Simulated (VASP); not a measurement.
# GaGe3 (Pm-3m) in VASP: further runs

Runs on GaGe3. Level: PBEsol. Tasks: single point.

All numbers are computed with VASP 6.6.1; they aren't measurements. Logs are shortened: lines on timing, memory, paths and dates and some standing lists are left out, and cuts for length are marked.

## 1. The cell of the first run

It takes space group Pm-3m (No. 221, cubic). Conventional cell: a = 4.278 Å, b = 4.278 Å, c = 4.278 Å, α = 90.00°, β = 90.00°, γ = 90.00°. Ga (site symmetry m-3m) has 12 Ge at 3.03 Å within 4.0 Å. Within 4.0 Å of Ge (site symmetry 4/mmm) lie 4 Ga at 3.03 Å and 8 Ge at 3.03 Å.

## 2. Single point, PBEsol

INCAR reads:

```
SYSTEM = GaGe3
  PREC = Accurate
  ENCUT = 500
  EDIFF = 1E-6
  ISMEAR = 1
  SIGMA = 0.15
  LREAL = .False.
  LASPH = .True.
  NELM = 120
  ALGO = Normal
  ISIF = 2
  LWAVE = .False.
  LCHARG = .True.
  GGA = PS
  LELF = .True.
  LVHAR = .True.
  NBANDS = 36
  GGA_COMPAT = .False.
```

KPOINTS reads:

```
regular mesh
0
Gamma
  5 5 5
  0 0 0
```

POSCAR reads:

```
GaGe3
1.0
    4.2784660000      0.0000000000      0.0000000000
    0.0000000000      4.2784660000      0.0000000000
    0.0000000000      0.0000000000      4.2784660000
Ga Ge
1 3
Direct
    0.0000000000      0.0000000000      0.0000000000
    0.0000000000      0.5000000000      0.5000000000
    0.5000000000      0.0000000000      0.5000000000
    0.5000000000      0.5000000000      0.0000000000
```

Potentials or basis: VASP PAW PBE potentials, release 64 (Ga_d, Ge_d).

On the command line:

```console
cat potpaw_PBE.64/Ga_d/POTCAR potpaw_PBE.64/Ge_d/POTCAR > POTCAR
mpirun -np 1 vasp_std > vasp.out
```

OUTCAR:

```text
SYSTEM = GaGe3
   PREC = Accurate
   ENCUT = 500
   EDIFF = 1E-6
   ISMEAR = 1
   LREAL = .False.
   LASPH = .True.
   NELM = 120
   ISIF = 2
   GGA = PS

 ion  position               nearest neighbor table
   1  0.000  0.000  0.000-
   2  0.000  0.500  0.500-
   3  0.500  0.000  0.500-
   4  0.500  0.500  0.000-

  LATTYP: Found a simple cubic cell.
 ALAT       =     4.2784660000

  Lattice vectors:

 A1 = (   4.2784660000,   0.0000000000,   0.0000000000)
 A2 = (   0.0000000000,   4.2784660000,   0.0000000000)
 A3 = (   0.0000000000,   0.0000000000,   4.2784660000)

Analysis of symmetry for initial positions (statically):
=====================================================================
 Subroutine PRICEL returns:
 Original cell was already a primitive cell.

 Routine SETGRP: Setting up the symmetry group for a
 simple cubic supercell.

 Subroutine GETGRP returns: Found 48 space group operations
 (whereof 48 operations were pure point group operations)
 out of a pool of 48 trial point group operations.

The static configuration has the point symmetry O_h .

Analysis of symmetry for dynamics (positions and initial velocities):
=====================================================================
 Subroutine PRICEL returns:
 Original cell was already a primitive cell.

 Routine SETGRP: Setting up the symmetry group for a
 simple cubic supercell.

 Subroutine GETGRP returns: Found 48 space group operations
 (whereof 48 operations were pure point group operations)
 out of a pool of 48 trial point group operations.

The dynamic configuration has the point symmetry O_h .

 Subroutine INISYM returns: Found 48 space group operations
 (whereof 48 operations are pure point group operations),
 and found     1 'primitive' translations

----------------------------------------------------------------------------------------

                                     Primitive cell

  volume of cell :      78.3185

  direct lattice vectors                    reciprocal lattice vectors
     4.278466000  0.000000000  0.000000000     0.233728631  0.000000000  0.000000000
     0.000000000  4.278466000  0.000000000     0.000000000  0.233728631  0.000000000
[... 68 lines left out ...]
   ISPIN  =      1    spin polarized calculation?
   LNONCOLLINEAR =      F non collinear calculations
   LSORBIT =      F    spin-orbit coupling
   LASPH  =      T    aspherical Exc in radial PAW
   ENCUT  =  500.0 eV  36.75 Ry    6.06 a.u.   7.80  7.80  7.80*2*pi/ulx,y,z
   NELM   =    120;   NELMIN=  2; NELMDL= -5     # of ELM steps
   EDIFF  = 0.1E-05   stopping-criterion for ELM
   LREAL  =      F    real-space projection
   EDIFFG = 0.1E-04   stopping-criterion for IOM
   NSW    =      0    number of steps for IOM
   IBRION =     -1    ionic relax: 0-MD 1-quasi-New 2-CG
   NFREE  =      0    steps in history (QN), initial steepest desc. (CG)
   ISIF   =      2    stress and relaxation
   ISYM   =      2    0-nonsym 1-usesym 2-fastsym
   POTIM  = 0.5000    time-step for ionic-motion
   TEBEG  =    0.0;   TEEND  =   0.0 temperature during run
   PSTRESS=    0.0 pullay stress
   NELECT =      55.0000    total number of electrons
   NUPDOWN=      -1.0000    fix difference up-down
   EMIN   =  10.00;   EMAX   =-10.00  energy-range for DOS
   EFERMI =   0.00;   METHOD = LEGACY
   ISMEAR =     1;   SIGMA  =   0.15  broadening in eV -4-tet -1-fermi 0-gaus
   EFERMI_NEDOS =   21; number of points for ismear=-14 and -15
   IALGO  =     38    algorithm
   IMIX   =      4    mixing-type and parameters
     AMIX     =   0.40;   BMIX     =  1.00
     AMIX_MAG =   1.60;   BMIX_MAG =  1.00
  volume/ion in A,a.u.               =      19.58       132.13
  Fermi-wavevector in a.u.,A,eV,Ry     =   1.455150  2.749834 28.809797  2.117460
  Thomas-Fermi vector in A             =   2.572218
   LORBIT       =      0    0 simple, 1 ext, 2 COOP (PROOUT), +10 PAW based schemes
   GGA     = PS    functional components
   LHFCALC =     F    Hartree Fock is set to
   AEXX    =    0.0000 exact exchange contribution
   IVDW    =     0    specifies the selected vdW correction
   LEPSILON=     F    determine dielectric tensor
   LRPA    =     F    only Hartree local field effects (RPA)
 non-spin polarized calculation
 Methfessel and Paxton  Order N= 1 SIGMA  =   0.15
  energy-cutoff  :      500.00
  volume of cell :       78.32
 maximum number of plane-waves:      1993
 NGX is ok and might be reduce to    32

 number of electron      54.9999920 magnetization

 Free energy of the ion-electron system (eV)
  ---------------------------------------------------
  ext. energy  EPLUGINS =         0.00000000
  ---------------------------------------------------
  free energy    TOTEN  =       -17.26233847 eV

  energy without entropy =      -17.26909874  energy(sigma->0) =      -17.26459189

 E-fermi :   5.7535     XC(G=0): -11.1800

 val. band max:        5.6463949936   @ k =   0.4000   0.2000   0.0000
 cond. band min:       5.8687097174   @ k =   0.4000   0.4000   0.0000
 fundamental gap:      0.2223147239
 Fermi energy:         5.7535433303

 k-point     1 :       0.0000    0.0000    0.0000
  band No.  band energies     occupation
      1     -18.7472      2.00000
      2     -18.7472      2.00000
      3     -18.7472      2.00000
      4     -18.7364      2.00000
      5     -18.7062      2.00000
      6     -18.7062      2.00000
[... 379 lines left out ...]
     35      14.0677      0.00000
     36      14.0677      0.00000

------------------------ aborting loop because EDIFF is reached ----------------------------------------

  FORCE on cell =-STRESS in cart. coord.  units (eV):
  Direction    XX          YY          ZZ          XY          YZ          ZX
  --------------------------------------------------------------------------------------
  -------------------------------------------------------------------------------------
  Total       -1.9761050     -1.9761050     -1.9761050      0.0000000      0.0000000     -0.0000000
  in kB      -40.4255886    -40.4255886    -40.4255886      0.0000000      0.0000000     -0.0000000
  external PRESSURE =     -40.4255886 kB  Pullay stress =       0.0000000 kB

 VOLUME and BASIS-vectors are now :
 -----------------------------------------------------------------------------
  energy-cutoff  :      500.00
  volume of cell :       78.32
      direct lattice vectors                 reciprocal lattice vectors
     4.278466000  0.000000000  0.000000000     0.233728631  0.000000000  0.000000000
     0.000000000  4.278466000  0.000000000     0.000000000  0.233728631  0.000000000
     0.000000000  0.000000000  4.278466000     0.000000000  0.000000000  0.233728631

 POSITION                                       TOTAL-FORCE (eV/Angst)
 -----------------------------------------------------------------------------------
      0.00000      0.00000      0.00000         0.000000      0.000000      0.000000
      0.00000      2.13923      2.13923         0.000000      0.000000      0.000000
      2.13923      0.00000      2.13923         0.000000      0.000000      0.000000
      2.13923      2.13923      0.00000         0.000000      0.000000      0.000000
 -----------------------------------------------------------------------------------
    total drift:                                0.000000     -0.000000     -0.000000

  FREE ENERGIE OF THE ION-ELECTRON SYSTEM (eV)
  ---------------------------------------------------
  free  energy   TOTEN  =       -17.2623384690 eV

  energy  without entropy=      -17.2690987447  energy(sigma->0) =      -17.26459189
```

OSZICAR:

```text
N       E                     dE             d eps       ncg     rms          rms(c)
DAV:   1     0.407105088197E+03    0.40711E+03   -0.26346E+04   884   0.392E+03
DAV:   2     0.578752252640E+02   -0.34923E+03   -0.33996E+03   720   0.714E+02
DAV:   3    -0.134933174507E+02   -0.71369E+02   -0.70415E+02   768   0.193E+02
DAV:   4    -0.172691909316E+02   -0.37759E+01   -0.37520E+01   844   0.504E+01
DAV:   5    -0.173505951879E+02   -0.81404E-01   -0.81370E-01   856   0.835E+00    0.204E+00
DAV:   6    -0.172833945509E+02    0.67201E-01   -0.12384E-01   868   0.424E+00    0.106E+00
DAV:   7    -0.172635873093E+02    0.19807E-01   -0.40838E-02   944   0.202E+00    0.184E-01
DAV:   8    -0.172623469169E+02    0.12404E-02   -0.43013E-03   776   0.785E-01    0.527E-02
DAV:   9    -0.172623317882E+02    0.15129E-04   -0.23868E-04   976   0.162E-01    0.279E-02
DAV:  10    -0.172623396704E+02   -0.78822E-05   -0.20406E-05   816   0.482E-02    0.433E-03
DAV:  11    -0.172623385899E+02    0.10805E-05   -0.56732E-06   772   0.316E-02    0.879E-04
DAV:  12    -0.172623384690E+02    0.12091E-06   -0.24379E-07   416   0.442E-03
   1 F= -.17262338E+02 E0= -.17264592E+02  d E =0.676028E-02
```

stdout:

```text
POSCAR found type information on POSCAR GaGe
 POSCAR found :  2 types and       4 ions
 scaLAPACK will be used
 -----------------------------------------------------------------------------
|                                                                             |
|                                                                             |
|     You enforced a specific xc type in the INCAR file but a different       |
|     I HOPE YOU KNOW WHAT YOU ARE DOING!                                     |
|                                                                             |
 -----------------------------------------------------------------------------

 LDA part: xc-table for (Slater+PW92), standard interpolation
 POSCAR, INCAR and KPOINTS ok, starting setup
 FFT: planning ... GRIDC
 FFT: planning ... GRID_SOFT
 FFT: planning ... GRID
 WAVECAR not read
 entering main loop
```

Wall time 21 s (1 thread of Intel Xeon 8481C, shared host); peak memory 0.18 GiB.

What came out:

```yaml
Free_energy: -17.2623 eV
Pressure: -4.0 GPa
Band_gap_on_the_k_mesh: zero (an odd number of electrons rules out a gap without spin polarisation)
```

Levels at points of the mesh, in eV from the Fermi level:
| k point | band 24 | band 25 | band 26 | band 27 | band 28 | band 29 | band 30 | band 31 |
| --- | --- | --- | --- | --- | --- | --- | --- | --- |
| (0.00, 0.00, 0.00) | -3.55 | -3.55 | -3.55 | -3.07 | 2.82 | 2.82 | 2.82 | 3.77 |

Caveat: the cell stands under tension; the PAW data sets were made with another functional, which shifts forces and pressure a little; an odd number of electrons without spin polarisation forces a metal; a magnetic or distorted state may lie lower.

## 3. Single point, PBEsol, non-collinear spin, zero start, spin-orbit coupling

INCAR reads:

```
ALGO = Normal
EDIFF = 1E-6
ENCUT = 500
GGA = PS
GGA_COMPAT = F
ISIF = 2
ISMEAR = 1
LASPH = T
LCHARG = T
LORBIT = 11
LORBMOM = T
LREAL = F
LSORBIT = T
LVHAR = T
LWAVE = F
MAGMOM = 0 0 0 0 0 0 0 0 0 0 0 0
NBANDS = 69
NELM = 200
PREC = Accurate
SIGMA = 0.15
```

KPOINTS reads:

```
k-points
0
Gamma
  5 5 5
```

POSCAR is that of step 2.

Potentials or basis: VASP PAW PBE potentials, release 64 (Ga_d, Ge_d).

On the command line:

```console
cat potpaw_PBE.64/Ga_d/POTCAR potpaw_PBE.64/Ge_d/POTCAR > POTCAR
mpirun -np 1 vasp_ncl > vasp.out
```

It took 1.7 min on 1 thread of Intel Xeon 8481C, shared host; peak memory 0.34 GiB.

Results (log left out):

```
Free energy                                           : -17.2935 eV
Pressure                                              : -4.0 GPa
Net moment                                            : 0.00 μB per cell
Valence electrons inside the program's atomic spheres : Ga 11.52; Ge 12.15
```

Moments on the atoms (μB; x, y, z):
```
Ga  0.00 0.00 0.00
Ge  0.00 0.00 0.00
Ge  0.00 0.00 0.00
Ge  0.00 0.00 0.00
```

Caveat: the cell stands under tension; the PAW data sets were made with another functional, which shifts forces and pressure a little.

The gap in the log of VASP goes by the Fermi energy; the results here count the filled bands.